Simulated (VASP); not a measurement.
# Sb3Se (Fm-3m) in VASP: notebook

The runs below take Sb3Se through relaxation of cell and atoms, single point, with PBE.

Everything below comes from runs of VASP 6.6.1. Logs are shortened: lines on timing, memory, paths and dates and some standing lists are left out, and cuts for length are marked.

**1. The cell of the first run**

The structure is cubic, space group Fm-3m (No. 225). The conventional cell has a = 7.432 Å, b = 7.432 Å, c = 7.432 Å, α = 90.00°, β = 90.00°, γ = 90.00°. Sb (site symmetry -43m) has 10 Sb at 3.22 to 3.72 Å and 4 Se at 3.22 Å within 4.2 Å. Sb (site symmetry m-3m) has 8 Sb at 3.22 Å and 6 Se at 3.72 Å within 4.2 Å. Within 4.2 Å of Se (site symmetry m-3m) lie 14 Sb at 3.22 to 3.72 Å.

The cell was generated, and may not be a known phase.

**2. Relaxation of cell and atoms, PBE**

INCAR

```
SYSTEM = Sb3Se
ALGO = Normal ; EDIFF = 1E-7
EDIFFG = -0.04 ; ENCUT = 500
GGA = PE ; GGA_COMPAT = .False.
IBRION = 2 ; ISIF = 3
ISMEAR = 0 ; LASPH = .True.
LCHARG = .False. ; LREAL = .False.
LWAVE = .False. ; NELM = 120
NELMIN = 4 ; NSW = 90
PREC = Accurate ; SIGMA = 0.1
```

KPOINTS

```
k-points
0
Gamma
  4 4 4
  0 0 0
```

POSCAR

```
Sb3Se
1.0
    0.0000000000      3.7159208756      3.7159208756
    3.7159208756      0.0000000000      3.7159208756
    3.7159208756      3.7159208756      0.0000000000
Sb Se
3 1
Direct
    0.7500000000      0.7500000000      0.7500000000
    0.2500000000      0.2500000000      0.2500000000
    0.5000000000      0.5000000000      0.5000000000
    0.0000000000      0.0000000000      0.0000000000
```

Potentials or basis: VASP PAW PBE potentials, release 64 (Sb, Se).

Run with:

```console
$ cat potpaw_PBE.64/Sb/POTCAR potpaw_PBE.64/Se/POTCAR > POTCAR
$ mpirun -np 1 vasp_std > vasp.out
```

OUTCAR:

```text
SYSTEM = Sb3Se
   EDIFF = 1E-7
   EDIFFG = -0.04
   ENCUT = 500
   GGA = PE
   IBRION = 2
   ISIF = 3
   ISMEAR = 0
   LASPH = .True.
   LREAL = .False.
   NELM = 120
   NELMIN = 4
   NSW = 90
   PREC = Accurate

 ion  position               nearest neighbor table
   1  0.750  0.750  0.750-   3 3.22   3 3.22   3 3.22   3 3.22   4 3.22   4 3.22   4 3.22   4 3.22
                             2 3.72   2 3.72   2 3.72   2 3.72   2 3.72   2 3.72
   2  0.250  0.250  0.250-   4 3.22   4 3.22   4 3.22   3 3.22   4 3.22   3 3.22   3 3.22   3 3.22
                             1 3.72   1 3.72   1 3.72   1 3.72   1 3.72   1 3.72
   3  0.500  0.500  0.500-   2 3.22   2 3.22   2 3.22   1 3.22   2 3.22   1 3.22   1 3.22   1 3.22

   4  0.000  0.000  0.000-   1 3.22   1 3.22   1 3.22   1 3.22   2 3.22   2 3.22   2 3.22   2 3.22

  LATTYP: Found a face centered cubic cell.
 ALAT       =     7.4318417512

  Lattice vectors:

 A1 = (   0.0000000000,   3.7159208756,   3.7159208756)
 A2 = (   3.7159208756,   0.0000000000,   3.7159208756)
 A3 = (   3.7159208756,   3.7159208756,   0.0000000000)

Analysis of symmetry for initial positions (statically):
=====================================================================
 Subroutine PRICEL returns:
 Original cell was already a primitive cell.

 Routine SETGRP: Setting up the symmetry group for a
 face centered cubic supercell.

 Subroutine GETGRP returns: Found 48 space group operations
 (whereof 48 operations were pure point group operations)
 out of a pool of 48 trial point group operations.

The static configuration has the point symmetry O_h .

Analysis of symmetry for dynamics (positions and initial velocities):
=====================================================================
 Subroutine PRICEL returns:
 Original cell was already a primitive cell.

 Routine SETGRP: Setting up the symmetry group for a
 face centered cubic supercell.

 Subroutine GETGRP returns: Found 48 space group operations
 (whereof 48 operations were pure point group operations)
 out of a pool of 48 trial point group operations.

The dynamic configuration has the point symmetry O_h .

 Subroutine INISYM returns: Found 48 space group operations
 (whereof 48 operations are pure point group operations),
 and found     1 'primitive' translations

----------------------------------------------------------------------------------------

                                     Primitive cell

  volume of cell :     102.6194

  direct lattice vectors                    reciprocal lattice vectors
     0.000000000  3.715920876  3.715920876    -0.134556148  0.134556148  0.134556148
     3.715920876  0.000000000  3.715920876     0.134556148 -0.134556148  0.134556148
     3.715920876  3.715920876  0.000000000     0.134556148  0.134556148 -0.134556148

  length of vectors
     5.255105699  5.255105699  5.255105699     0.233058085  0.233058085  0.233058085

  position of ions in fractional coordinates (direct lattice)
     0.750000000  0.750000000  0.750000000
     0.250000000  0.250000000  0.250000000
     0.500000000  0.500000000  0.500000000
     0.000000000  0.000000000  0.000000000

  ion indices of the primitive-cell ions
   primitive index   ion index
                 1           1
                 2           2
                 3           3
                 4           4

----------------------------------------------------------------------------------------

 KPOINTS: k-points

Automatic generation of k-mesh.
 Grid dimensions read from file:
 generate k-points for:    4    4    4

 Generating k-lattice:

  Cartesian coordinates                     Fractional coordinates (reciprocal lattice)
    -0.033639037  0.033639037  0.033639037     0.250000000  0.000000000  0.000000000
     0.033639037 -0.033639037  0.033639037     0.000000000  0.250000000  0.000000000
     0.033639037  0.033639037 -0.033639037     0.000000000  0.000000000  0.250000000

  Length of vectors
     0.058264521  0.058264521  0.058264521

  Shift w.r.t. Gamma in fractional coordinates (k-lattice)
     0.000000000  0.000000000  0.000000000

 Subroutine IBZKPT returns following result:
 ===========================================

 Found      8 irreducible k-points:

 Following reciprocal coordinates:
            Coordinates               Weight
  0.000000  0.000000  0.000000      1.000000
  0.250000  0.000000  0.000000      8.000000
  0.500000  0.000000  0.000000      4.000000
  0.250000  0.250000  0.000000      6.000000
  0.500000  0.250000  0.000000     24.000000
 -0.250000  0.250000  0.000000     12.000000
  0.500000  0.500000  0.000000      3.000000
 -0.250000  0.500000  0.250000      6.000000
   k-points           NKPTS =      8   k-points in BZ     NKDIM =      8   number of bands    NBANDS=     14
   number of dos      NEDOS =    301   number of ions     NIONS =      4
   total plane-waves  NPLWV =  64000
   dimension x,y,z NGX =    40 NGY =   40 NGZ =   40
   dimension x,y,z NGXF=    80 NGYF=   80 NGZF=   80
   ions per type =               3   1
   NGX,Y,Z   is equivalent  to a cutoff of  12.65, 12.65, 12.65 a.u.
   NGXF,Y,Z  is equivalent  to a cutoff of  25.31, 25.31, 25.31 a.u.
 SYSTEM =  Sb3Se
   PREC   = accura    normal or accurate (medium, high low for compatibility)
   ISTART =      0    job   : 0-new  1-cont  2-samecut
   ICHARG =      2    charge: 1-file 2-atom 10-const
   ISPIN  =      1    spin polarized calculation?
   LNONCOLLINEAR =      F non collinear calculations
   LSORBIT =      F    spin-orbit coupling
   LASPH  =      T    aspherical Exc in radial PAW
   ENCUT  =  500.0 eV  36.75 Ry    6.06 a.u.   9.58  9.58  9.58*2*pi/ulx,y,z
   NELM   =    120;   NELMIN=  4; NELMDL= -5     # of ELM steps
   EDIFF  = 0.1E-06   stopping-criterion for ELM
   LREAL  =      F    real-space projection
   EDIFFG = -.4E-01   stopping-criterion for IOM
   NSW    =     90    number of steps for IOM
   IBRION =      2    ionic relax: 0-MD 1-quasi-New 2-CG
   NFREE  =      1    steps in history (QN), initial steepest desc. (CG)
   ISIF   =      3    stress and relaxation
   ISYM   =      2    0-nonsym 1-usesym 2-fastsym
   POTIM  = 0.5000    time-step for ionic-motion
   TEBEG  =    0.0;   TEEND  =   0.0 temperature during run
   PSTRESS=    0.0 pullay stress
   NELECT =      21.0000    total number of electrons
   NUPDOWN=      -1.0000    fix difference up-down
   EMIN   =  10.00;   EMAX   =-10.00  energy-range for DOS
   EFERMI =   0.00;   METHOD = LEGACY
   ISMEAR =     0;   SIGMA  =   0.10  broadening in eV -4-tet -1-fermi 0-gaus
   EFERMI_NEDOS =   21; number of points for ismear=-14 and -15
   IALGO  =     38    algorithm
   IMIX   =      4    mixing-type and parameters
     AMIX     =   0.40;   BMIX     =  1.00
     AMIX_MAG =   1.60;   BMIX_MAG =  1.00
  volume/ion in A,a.u.               =      25.65       173.13
  Fermi-wavevector in a.u.,A,eV,Ry     =   0.964728  1.823071 12.662939  0.930700
  Thomas-Fermi vector in A             =   2.094384
   LORBIT       =      0    0 simple, 1 ext, 2 COOP (PROOUT), +10 PAW based schemes
   GGA     = PE    functional components
   LHFCALC =     F    Hartree Fock is set to
   AEXX    =    0.0000 exact exchange contribution
   IVDW    =     0    specifies the selected vdW correction
   LEPSILON=     F    determine dielectric tensor
   LRPA    =     F    only Hartree local field effects (RPA)
 conjugate gradient relaxation of ions
 non-spin polarized calculation
 Gauss-broadening in eV      SIGMA  =   0.10
  energy-cutoff  :      500.00
  volume of cell :      102.62
 maximum number of plane-waves:      2637
 NGX is ok and might be reduce to    40

 number of electron      21.0000000 magnetization

 Free energy of the ion-electron system (eV)
  ---------------------------------------------------
  ext. energy  EPLUGINS =         0.00000000
  ---------------------------------------------------
  free energy    TOTEN  =       -15.37113296 eV

  energy without entropy =      -15.36078540  energy(sigma->0) =      -15.36595918

 E-fermi :   7.6288     XC(G=0): -10.2199

 val. band max:        7.6139615869   @ k =  -0.2500   0.5000   0.2500
 cond. band min:       7.9562211870   @ k =  -0.2500   0.2500   0.0000
 fundamental gap:      0.3422596001
 Fermi energy:         7.6288413960

 k-point     1 :       0.0000    0.0000    0.0000
  band No.  band energies     occupation
      1      -6.2366      2.00000
      2      -2.6984      2.00000
      3      -0.0797      2.00000
      4       1.7383      2.00000
      5       4.3931      2.00000
      6       4.3931      2.00000
      7       4.3931      2.00000
      8       4.9734      2.00000
      9       4.9734      2.00000
     10       4.9734      2.00000
     11       5.5666      2.00000
     12       5.5666      2.00000
     13       5.5666      2.00000
     14      10.9595      0.00000

 k-point     2 :       0.2500    0.0000    0.0000
  band No.  band energies     occupation
      1      -5.8916      2.00000
      2      -2.9187      2.00000
      3      -0.7708      2.00000
      4       0.7477      2.00000
      5       3.7929      2.00000
      6       3.7929      2.00000
      7       3.8797      2.00000
      8       4.7537      2.00000
      9       4.7537      2.00000
     10       6.6003      2.00000
     11       6.6003      2.00000
     12       7.0996      2.00000
     13       8.5404      0.00000
     14       9.8857      0.00000
[... 71 lines left out ...]
      1      -5.1743      2.00000
      2      -2.6883      2.00000
      3      -1.8270      2.00000
      4      -1.1524      2.00000
      5       1.9589      2.00000
      6       1.9589      2.00000
      7       6.6561      2.00000
      8       6.9062      2.00000
      9       7.3212      1.99999
     10       7.3212      1.99999
     11       8.6031      0.00000
     12       8.6031      0.00000
     13       8.8732      0.00000
     14       9.6677      0.00000

 k-point     8 :      -0.2500    0.5000    0.2500
  band No.  band energies     occupation
      1      -5.1459      2.00000
      2      -2.1134      2.00000
      3      -2.1134      2.00000
      4      -2.0374      2.00000
      5       3.5468      2.00000
      6       3.9214      2.00000
      7       4.1118      2.00000
      8       4.1118      2.00000
      9       7.6140      1.16667
     10       7.6140      1.16667
     11       9.0569      0.00000
     12       9.0608      0.00000
     13       9.4052      0.00000
     14      10.0401      0.00000

------------------------ aborting loop because EDIFF is reached ----------------------------------------

  FORCE on cell =-STRESS in cart. coord.  units (eV):
  Direction    XX          YY          ZZ          XY          YZ          ZX
  --------------------------------------------------------------------------------------
  -------------------------------------------------------------------------------------
  Total       -0.0841370     -0.0841370     -0.0841370      0.0000000      0.0000000      0.0000000
  in kB       -1.3136152     -1.3136152     -1.3136152      0.0000000      0.0000000      0.0000000
  external PRESSURE =      -1.3136152 kB  Pullay stress =       0.0000000 kB

 VOLUME and BASIS-vectors are now :
 -----------------------------------------------------------------------------
  energy-cutoff  :      500.00
  volume of cell :      102.62
      direct lattice vectors                 reciprocal lattice vectors
     0.000000000  3.715920876  3.715920876    -0.134556148  0.134556148  0.134556148
     3.715920876  0.000000000  3.715920876     0.134556148 -0.134556148  0.134556148
     3.715920876  3.715920876  0.000000000     0.134556148  0.134556148 -0.134556148

 POSITION                                       TOTAL-FORCE (eV/Angst)
 -----------------------------------------------------------------------------------
      5.57388      5.57388      5.57388         0.000000     -0.000000     -0.000000
      1.85796      1.85796      1.85796         0.000000      0.000000      0.000000
      3.71592      3.71592      3.71592        -0.000000      0.000000      0.000000
      0.00000      0.00000      0.00000        -0.000000      0.000000      0.000000
 -----------------------------------------------------------------------------------
    total drift:                               -0.000000      0.000000      0.000000

  FREE ENERGIE OF THE ION-ELECTRON SYSTEM (eV)
  ---------------------------------------------------
  free  energy   TOTEN  =       -15.3711329584 eV

  energy  without entropy=      -15.3607854039  energy(sigma->0) =      -15.36595918

 reached required accuracy - stopping structural energy minimisation
```

It took 22 s on 1 thread of Intel Xeon (Emerald Rapids), shared host; peak memory 0.23 GiB.

What came out:

* Free energy: -15.3711 eV
* Pressure after relaxing: -0.1 GPa
* Band gap on the k mesh: zero (an odd number of electrons rules out a gap without spin polarisation)

Final structure:
```xyz
4
Lattice="0.0000 3.7159 3.7159 3.7159 0.0000 3.7159 3.7159 3.7159 0.0000" Properties=species:S:1:pos:R:3 pbc="T T T"
Sb    5.5739    5.5739    5.5739
Sb    1.8580    1.8580    1.8580
Sb    3.7159    3.7159    3.7159
Se    0.0000    0.0000    0.0000
```

Caveat: the k points lie up to 0.37 Å⁻¹ apart in the final cell, too coarse for converged energies and pressures of a metal; the relaxation stopped at its first step, so nothing moved; spin-orbit coupling is left out, which moves the levels of the heavy elements; an odd number of electrons without spin polarisation forces a metal; a magnetic or distorted state may lie lower.

**3. Single point, PBE**

INCAR

```
PREC = Accurate
ENCUT = 500
EDIFF = 1E-6
ISMEAR = 0
SIGMA = 0.1
LREAL = F
LASPH = T
NELM = 120
ALGO = Normal
ISIF = 2
LWAVE = F
LCHARG = F
GGA = PE
NBANDS = 18
GGA_COMPAT = F
```

KPOINTS

```
Automatic mesh
0
Gamma
  4 4 4
```

POSCAR is that of step 2.

Potentials or basis: VASP PAW PBE potentials, release 64 (Sb, Se).

Run with:

```console
$ cat potpaw_PBE.64/Sb/POTCAR potpaw_PBE.64/Se/POTCAR > POTCAR
$ mpirun -np 1 vasp_std > vasp.out
```

Wall time 16 s (1 thread of Intel Xeon 8481C, shared host); peak memory 0.24 GiB.

It converged, with:

```yaml
Free_energy: -15.3711 eV
Pressure: -0.1 GPa
Band_gap_on_the_k_mesh: zero (an odd number of electrons rules out a gap without spin polarisation)
```

Levels at points of the mesh, in eV from the Fermi level:
```tsv
k point	band 6	band 7	band 8	band 9	band 10	band 11	band 12	band 13	band 14	band 15
(0.00, 0.00, 0.00)	-3.24	-3.24	-2.66	-2.66	-2.66	-2.06	-2.06	-2.06	3.33	3.33
(0.50, 0.00, 0.00)	-3.92	-3.52	-3.52	-1.73	-1.48	0.93	0.93	2.04	2.04	2.31
(0.50, 0.50, 0.00)	-5.67	-0.97	-0.72	-0.31	-0.31	0.97	0.97	1.24	2.04	3.63
```

Caveat: the k points lie up to 0.37 Å⁻¹ apart, too coarse for converged energies and pressures of a metal; spin-orbit coupling is left out, which moves the levels of the heavy elements; an odd number of electrons without spin polarisation forces a metal; a magnetic or distorted state may lie lower.

The gap in the log of VASP goes by the Fermi energy; the results here count the filled bands.